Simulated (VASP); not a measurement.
Set up this calculation in VASP 6.6.1, as the native input.

* Task: single point
* Functional: PBE
* Potentials or basis: VASP PAW PBE potentials, release 64 (Pb_d, Se, Ca_sv)
* Cutoff: 500 eV
* k mesh: 4 × 4 × 4
* Occupations: gaussian, width 0.05 eV
* Spin: no spin polarisation
* Dipole correction: no
* Further INCAR settings: ALGO = Normal; EDIFF = 1e-06; NBANDS = 33

The structure of Ca3PbSe lies in POSCAR:

```
Ca3PbSe
1.0
    5.9600000000      0.0000000000      0.0000000000
    0.0000000000      5.9600000000      0.0000000000
    0.0000000000      0.0000000000      5.9600000000
Pb Se Ca
1 1 3
Direct
    0.0000000000      0.0000000000      0.0000000000
    0.5000000000      0.5000000000      0.5000000000
    0.5000000000      0.5000000000      0.0000000000
    0.5000000000      0.0000000000      0.5000000000
    0.0000000000      0.5000000000      0.5000000000
```

The input as run:

INCAR

```
SYSTEM = Ca3PbSe
PREC = Accurate
ENCUT = 500
EDIFF = 1E-6
ISMEAR = 0
SIGMA = 0.05
LREAL = .FALSE.
LASPH = .TRUE.
NELM = 120
ALGO = Normal
ISIF = 2
LWAVE = .FALSE.
LCHARG = .FALSE.
GGA = PE
NBANDS = 33
GGA_COMPAT = .FALSE.
```

KPOINTS

```
Automatic mesh
0
G
  4 4 4
  0 0 0
```

Potentials or basis: VASP PAW PBE potentials, release 64 (Pb_d, Se, Ca_sv).

The run is started by

```sh
$ cat potpaw_PBE.64/Pb_d/POTCAR potpaw_PBE.64/Se/POTCAR potpaw_PBE.64/Ca_sv/POTCAR > POTCAR
$ mpirun -np 1 vasp_std > vasp.out
```

Results of the run:

| Item | Value |
| --- | --- |
| Pressure | -4.6 GPa |
| Band gap on the k mesh | zero (bands 25 and 26 overlap by 0.09 eV) |

Caveat: the cell stands under tension; semilocal functionals underestimate gaps, and a narrow one can read as zero; spin-orbit coupling is left out, which moves the levels of the heavy elements.

Run time: 110 s on 1 thread of Intel Xeon 8481C (shared host), peak memory 0.35 GiB.
